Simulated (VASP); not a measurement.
# NaI: single point with PBE

The system is NaI.

```
Na I
1.0
     0.00000    2.72531    2.72531
     2.72531    0.00000    2.72531
     2.72531    2.72531    0.00000
Na I
1 1
Direct
  0.00000 0.00000 0.00000
  0.52500 0.50000 0.48500
```

* Program: VASP 6.6.1
* Task: single point
* Functional: PBE
* Potentials or basis: VASP PAW PBE potentials, release 64 (Na_pv, I)
* Cutoff: 500 eV
* k mesh: 1 × 1 × 1, shifted
* Occupations: gaussian, width 0.01 eV
* Spin: no spin polarisation

- Pressure: 34.7 GPa
- Largest force: 0.638 eV/Å
- Band gap on the k mesh: 5.75 eV, direct

Forces on the atoms (eV/Å):
```
Na  -0.308  0.205  0.519
I    0.308 -0.205 -0.519
```

Stress tensor (GPa, compression positive):
```
34.65  0.06  0.14
 0.06 34.52 -0.09
 0.14 -0.09 35.05
```

Levels at points of the mesh, in eV from the valence-band top:
```
           k point  band 5  band 6  band 7  band 8  band 9  band 10
(0.50, 0.50, 0.50)   -4.04   -0.01    0.00    5.75    8.30     8.30
(0.50, 0.00, 0.00)   -4.04   -0.01   -0.01    5.76    8.30     8.30
(0.00, 0.00, 0.50)   -4.04   -0.01    0.00    5.75    8.30     8.30
(0.00, 0.50, 0.00)   -4.04    0.00    0.00    5.75    8.29     8.30
```

It took 7.1 s on 1 thread of AMD EPYC 7R13, on a shared host, peak memory 0.12 GiB.

Caveat: the k points lie up to 2.00 Å⁻¹ apart; spin-orbit coupling is left out, which moves the levels of the heavy elements. As with any semilocal functional, this PBE gap is likely too small.
